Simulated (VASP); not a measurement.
# PC (I-4m2) in VASP: relaxation of cell and atoms with PBE

Aim: the relaxation of cell and atoms of PC with PBE.

All numbers are computed with VASP 6.6.1; they aren't measurements. Logs are shortened: lines on timing, memory, paths and dates and some standing lists are left out, and cuts for length are marked.

## (1) The cell of the first run

It takes space group I-4m2 (No. 119, tetragonal). The conventional cell has a = 5.066 Å, b = 5.066 Å, c = 2.685 Å, α = 90.00°, β = 90.00°, γ = 90.00°. Within 3.5 Å of P (site symmetry -4m2) lie 8 C at 2.62 to 3.24 Å and 2 P at 2.69 Å. Within 3.5 Å of C (site symmetry -4m2) lie 8 P at 2.62 to 3.24 Å and 2 C at 2.69 Å.

The cell was generated, and may not be a known phase.

## (2) Relaxation of cell and atoms, PBE

The input, INCAR:

```
ALGO     = Normal         # electronic algorithm
EDIFF    = 1E-7           # SCF threshold, eV
EDIFFG   = -0.08          # ionic threshold
ENCUT    = 600            # plane-wave cutoff, eV
GGA      = PE             # functional
GGA_COMPAT= False        
IBRION   = 2              # ionic algorithm
ISIF     = 3              # what is computed and relaxed
ISMEAR   = 0              # smearing method
LASPH    = True           # aspherical terms in the spheres
LCHARG   = False          # write CHGCAR
LREAL    = False          # projectors in reciprocal space
LWAVE    = False          # write WAVECAR
NELM     = 120            # most SCF steps
NELMIN   = 4            
NSW      = 36             # ionic steps
PREC     = Accurate       # precision mode
SIGMA    = 0.2            # smearing width, eV
```

The input, KPOINTS:

```
k-points
0
Gamma
  8 8 8
```

The input, POSCAR:

```
PC
1.0
   -2.5332180100      2.5332180100      1.3425594100
    2.5332180100     -2.5332180100      1.3425594100
    2.5332180100      2.5332180100     -1.3425594100
P C
1 1
Direct
    0.2500000000      0.7500000000      0.5000000000
    0.0000000000      0.0000000000      0.0000000000
```

Potentials or basis: VASP PAW PBE potentials, release 64 (P, C).

Run with:

```bash
> cat potpaw_PBE.64/P/POTCAR potpaw_PBE.64/C/POTCAR > POTCAR
> mpirun -np 1 vasp_std > vasp.out
```

OUTCAR:

```text
EDIFF = 1E-7
   EDIFFG = -0.08
   ENCUT = 600
   GGA = PE
   IBRION = 2
   ISIF = 3
   ISMEAR = 0
   LASPH = True
   LREAL = False
   NELM = 120
   NELMIN = 4
   NSW = 36
   PREC = Accurate

 ion  position               nearest neighbor table
   1  0.250  0.750  0.500-
   2  0.000  0.000  0.000-

  LATTYP: Found a body centered tetragonal cell.
 ALAT       =     5.0664360200
 C/A-ratio  =     0.5299817879

  Lattice vectors:

 A1 = (  -2.5332180100,   2.5332180100,   1.3425594100)
 A2 = (   2.5332180100,  -2.5332180100,   1.3425594100)
 A3 = (   2.5332180100,   2.5332180100,  -1.3425594100)

Analysis of symmetry for initial positions (statically):
=====================================================================
 Subroutine PRICEL returns:
 Original cell was already a primitive cell.

 Routine SETGRP: Setting up the symmetry group for a
 body centered tetragonal supercell.

 Subroutine GETGRP returns: Found  8 space group operations
 (whereof  8 operations were pure point group operations)
 out of a pool of 16 trial point group operations.

The static configuration has the point symmetry D_2d.

Analysis of symmetry for dynamics (positions and initial velocities):
=====================================================================
 Subroutine PRICEL returns:
 Original cell was already a primitive cell.

 Routine SETGRP: Setting up the symmetry group for a
 body centered tetragonal supercell.

 Subroutine GETGRP returns: Found  8 space group operations
 (whereof  8 operations were pure point group operations)
 out of a pool of 16 trial point group operations.

The dynamic configuration has the point symmetry D_2d.

 Subroutine INISYM returns: Found  8 space group operations
 (whereof  8 operations are pure point group operations),
 and found     1 'primitive' translations

----------------------------------------------------------------------------------------

                                     Primitive cell

  volume of cell :      34.4619

  direct lattice vectors                    reciprocal lattice vectors
    -2.533218010  2.533218010  1.342559410     0.000000000  0.197377406  0.372422998
     2.533218010 -2.533218010  1.342559410     0.197377406  0.000000000  0.372422998
     2.533218010  2.533218010 -1.342559410     0.197377406  0.197377406  0.000000000

  length of vectors
     3.825813997  3.825813997  3.825813997     0.421493451  0.421493451  0.279133805

  position of ions in fractional coordinates (direct lattice)
     0.250000000  0.750000000  0.500000000
     0.000000000  0.000000000  0.000000000

  ion indices of the primitive-cell ions
   primitive index   ion index
                 1           1
                 2           2

----------------------------------------------------------------------------------------

 KPOINTS: k-points

Automatic generation of k-mesh.
 Grid dimensions read from file:
 generate k-points for:    8    8    8

 Generating k-lattice:

  Cartesian coordinates                     Fractional coordinates (reciprocal lattice)
     0.000000000  0.024672176  0.046552875     0.125000000  0.000000000  0.000000000
     0.024672176  0.000000000  0.046552875     0.000000000  0.125000000  0.000000000
     0.024672176  0.024672176  0.000000000     0.000000000  0.000000000  0.125000000

  Length of vectors
     0.052686681  0.052686681  0.034891726

  Shift w.r.t. Gamma in fractional coordinates (k-lattice)
     0.000000000  0.000000000  0.000000000

 Subroutine IBZKPT returns following result:
 ===========================================

 Found     59 irreducible k-points:

 Following reciprocal coordinates:
            Coordinates               Weight
  0.000000  0.000000  0.000000      1.000000
  0.125000  0.000000  0.000000      8.000000
  0.250000  0.000000  0.000000      8.000000
  0.375000 -0.000000  0.000000      8.000000
  0.500000  0.000000  0.000000      4.000000
  0.125000  0.125000  0.000000      8.000000
[... 16 lines left out ...]
  0.250000  0.125000  0.125000     16.000000
  0.375000  0.125000  0.125000      8.000000
 [... further k-points ...]
   k-points           NKPTS =     59   k-points in BZ     NKDIM =     59   number of bands    NBANDS=      8
   number of dos      NEDOS =    301   number of ions     NIONS =      2
   total plane-waves  NPLWV =  32768
   dimension x,y,z NGX =    32 NGY =   32 NGZ =   32
   dimension x,y,z NGXF=    64 NGYF=   64 NGZF=   64
   ions per type =               1   1
   NGX,Y,Z   is equivalent  to a cutoff of  13.91, 13.91, 13.91 a.u.
   NGXF,Y,Z  is equivalent  to a cutoff of  27.81, 27.81, 27.81 a.u.
 SYSTEM =  unknown system
   PREC   = accura    normal or accurate (medium, high low for compatibility)
   ISTART =      0    job   : 0-new  1-cont  2-samecut
   ICHARG =      2    charge: 1-file 2-atom 10-const
   ISPIN  =      1    spin polarized calculation?
   LNONCOLLINEAR =      F non collinear calculations
   LSORBIT =      F    spin-orbit coupling
   LASPH  =      T    aspherical Exc in radial PAW
   ENCUT  =  600.0 eV  44.10 Ry    6.64 a.u.   7.64  7.64  7.64*2*pi/ulx,y,z
   NELM   =    120;   NELMIN=  4; NELMDL= -5     # of ELM steps
   EDIFF  = 0.1E-06   stopping-criterion for ELM
   LREAL  =      F    real-space projection
   EDIFFG = -.8E-01   stopping-criterion for IOM
   NSW    =     36    number of steps for IOM
   IBRION =      2    ionic relax: 0-MD 1-quasi-New 2-CG
   NFREE  =      1    steps in history (QN), initial steepest desc. (CG)
   ISIF   =      3    stress and relaxation
   ISYM   =      2    0-nonsym 1-usesym 2-fastsym
   POTIM  = 0.5000    time-step for ionic-motion
   TEBEG  =    0.0;   TEEND  =   0.0 temperature during run
   PSTRESS=    0.0 pullay stress
   NELECT =       9.0000    total number of electrons
   NUPDOWN=      -1.0000    fix difference up-down
   EMIN   =  10.00;   EMAX   =-10.00  energy-range for DOS
   EFERMI =   0.00;   METHOD = LEGACY
   ISMEAR =     0;   SIGMA  =   0.20  broadening in eV -4-tet -1-fermi 0-gaus
   EFERMI_NEDOS =   21; number of points for ismear=-14 and -15
   IALGO  =     38    algorithm
   IMIX   =      4    mixing-type and parameters
     AMIX     =   0.40;   BMIX     =  1.00
     AMIX_MAG =   1.60;   BMIX_MAG =  1.00
  volume/ion in A,a.u.               =      17.23       116.28
  Fermi-wavevector in a.u.,A,eV,Ry     =   1.046428  1.977463 14.898544  1.095012
  Thomas-Fermi vector in A             =   2.181266
   LORBIT       =      0    0 simple, 1 ext, 2 COOP (PROOUT), +10 PAW based schemes
   GGA     = PE    functional components
   LHFCALC =     F    Hartree Fock is set to
   AEXX    =    0.0000 exact exchange contribution
   IVDW    =     0    specifies the selected vdW correction
   LEPSILON=     F    determine dielectric tensor
   LRPA    =     F    only Hartree local field effects (RPA)
 conjugate gradient relaxation of ions
 non-spin polarized calculation
 Gauss-broadening in eV      SIGMA  =   0.20
  energy-cutoff  :      600.00
  volume of cell :       34.46
 maximum number of plane-waves:      1165
   NGX = 15   NGY = 15   NGZ = 15

--------------------------------------- Ionic step        1  -------------------------------------------

 number of electron       9.0000000 magnetization

 Free energy of the ion-electron system (eV)
  ---------------------------------------------------
  ext. energy  EPLUGINS =         0.00000000
  ---------------------------------------------------
  free energy    TOTEN  =        -8.80306560 eV

  energy without entropy =       -8.78109115  energy(sigma->0) =       -8.79207838

 E-fermi :   3.3742     XC(G=0):  -9.7866

 val. band max:        3.2965858554   @ k =   0.5000   0.5000   0.0000
 cond. band min:       3.3931752115   @ k =   0.5000   0.5000   0.0000
 fundamental gap:      0.0965893561
 Fermi energy:         3.3742310826

 k-point     1 :       0.0000    0.0000    0.0000
  band No.  band energies     occupation
      1      -9.4565      2.00000
      2      -3.2230      2.00000
      3       0.9817      2.00000
      4       0.9817      2.00000
      5       6.6649      0.00000
      6       7.1896      0.00000
      7       7.1896      0.00000
      8       8.8032      0.00000
[... 627 lines left out ...]
  FREE ENERGIE OF THE ION-ELECTRON SYSTEM (eV)
  ---------------------------------------------------
  free  energy   TOTEN  =       -11.2030445134 eV

  energy  without entropy=      -11.1881923080  energy(sigma->0) =      -11.19561841

[... ionic steps 4 to 22 ...]

--------------------------------------- Ionic step       23  -------------------------------------------

 number of electron       9.0000000 magnetization

------------------------ aborting loop because EDIFF is reached ----------------------------------------

  FORCE on cell =-STRESS in cart. coord.  units (eV):
  Direction    XX          YY          ZZ          XY          YZ          ZX
  --------------------------------------------------------------------------------------
  -------------------------------------------------------------------------------------
  Total        0.1736500      0.1736500      0.1213702      0.0000000      0.0000000      0.0000000
  in kB       13.9646607     13.9646607      9.7604028      0.0000000      0.0000000      0.0000000
  external PRESSURE =      12.5632414 kB  Pullay stress =       0.0000000 kB
[... 57 lines left out ...]
  energy  without entropy=      -12.7881392940  energy(sigma->0) =      -12.79448189

--------------------------------------- Ionic step       25  -------------------------------------------

 number of electron       9.0000000 magnetization

 Free energy of the ion-electron system (eV)
  ---------------------------------------------------
  ext. energy  EPLUGINS =         0.00000000
  ---------------------------------------------------
  free energy    TOTEN  =       -12.80131068 eV

  energy without entropy =      -12.78866446  energy(sigma->0) =      -12.79498757

 E-fermi :  11.0785     XC(G=0): -11.9025

 val. band max:       11.0467092334   @ k =   0.5000   0.5000   0.0000
 cond. band min:      11.1055405560   @ k =  -0.3750   0.3750   0.3750
 fundamental gap:      0.0588313226
 Fermi energy:        11.0784791751

 k-point     1 :       0.0000    0.0000    0.0000
  band No.  band energies     occupation
      1      -8.7038      2.00000
      2       6.9420      2.00000
      3       6.9420      2.00000
      4       9.0752      2.00000
      5      12.5312      0.00000
      6      12.5930      0.00000
      7      14.1671      0.00000
      8      14.1671      0.00000
[... 282 lines left out ...]
  FREE ENERGIE OF THE ION-ELECTRON SYSTEM (eV)
  ---------------------------------------------------
  free  energy   TOTEN  =       -12.8013106824 eV

  energy  without entropy=      -12.7886644616  energy(sigma->0) =      -12.79498757

 reached required accuracy - stopping structural energy minimisation
```

It took 4.9 min on 1 thread of Intel Xeon (Emerald Rapids), shared host; peak memory 0.2 GiB.

Results:

| Property | Result |
| --- | --- |
| Free energy | -12.8013 eV |
| Relaxed volume | 10.03 Å³/atom |
| Relaxed cell | a = 2.965 Å, b = 2.965 Å, c = 2.965 Å, α = 110.19°, β = 110.19°, γ = 108.05° |
| Space group after relaxing (to 0.1 Å) | I-4m2 (No. 119) |
| Pressure after relaxing | -0.1 GPa |
| Band gap on the k mesh | zero (an odd number of electrons rules out a gap without spin polarisation) |

Final structure:
```yaml
crystal:
  lattice:
    - [-1.69666, 1.69666, 1.74185]
    - [1.69666, -1.69666, 1.74185]
    - [1.69666, 1.69666, -1.74185]
  atoms:
    - { symbol: P, position: [0.25000, 0.75000, 0.50000] }
    - { symbol: C, position: [0.00000, 0.00000, 0.00000] }
```

Caveat: the volume moved by over 15 % at a fixed basis, so the end points are rough; an odd number of electrons without spin polarisation forces a metal; a magnetic or distorted state may lie lower.

The gap in the log of VASP goes by the Fermi energy; the results here count the filled bands.